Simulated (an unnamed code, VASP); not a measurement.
Os in VASP and in the unnamed code

```
Os
1.0
     2.47227    0.00000    0.00000
     0.00000    2.47227    0.00000
     0.00000    0.00000    2.47227
Os
1
Cartesian
  0.0000 0.0000 0.0000
```

Alike in both runs: task relaxation of cell and atoms; functional LDA; k mesh 13 × 13 × 13; occupations fermi-dirac, width 0.1 eV; no spin polarisation.

```csv
,VASP,unnamed code
version,VASP 6.6.1,unnamed code
potentials or method,"VASP PAW LDA potentials, release 64 (Os), cutoff 600 eV","plane waves (420 eV) with PAW, scalar-relativistic"
valence electrons in the cell,8,16
```

```tsv
	VASP	unnamed code	unnamed code less VASP
relaxed volume (Å³/atom)	15.95	15.95	-0.005
relaxed cell length with the largest relative difference (Å)	2.517	2.517	-0.0003
```

LDA's correlation is that of Perdew and Zunger in VASP and of Perdew and Wang (1992) in the unnamed code. VASP's potentials hold 8 valence electrons a cell and the unnamed code's 16, so a difference there can come from the potentials and not from the codes.

Spin-orbit coupling is off throughout.

How long it took:

|  | VASP | unnamed code |
| --- | --- | --- |
| wall time | not given | 1.9 s |
| run on | 1 core | 2 threads |
| processor | Intel Xeon 6975P-C (Granite Rapids) | Intel Xeon Platinum 8488C (Sapphire Rapids) |
| launch command | `mpirun -np 1 vasp_std > vasp.out` | not recorded |

Each run was timed once on a shared host, so it is rough. The unnamed code's time covers its whole relaxation, of 5 steps. The unnamed code was a development build.
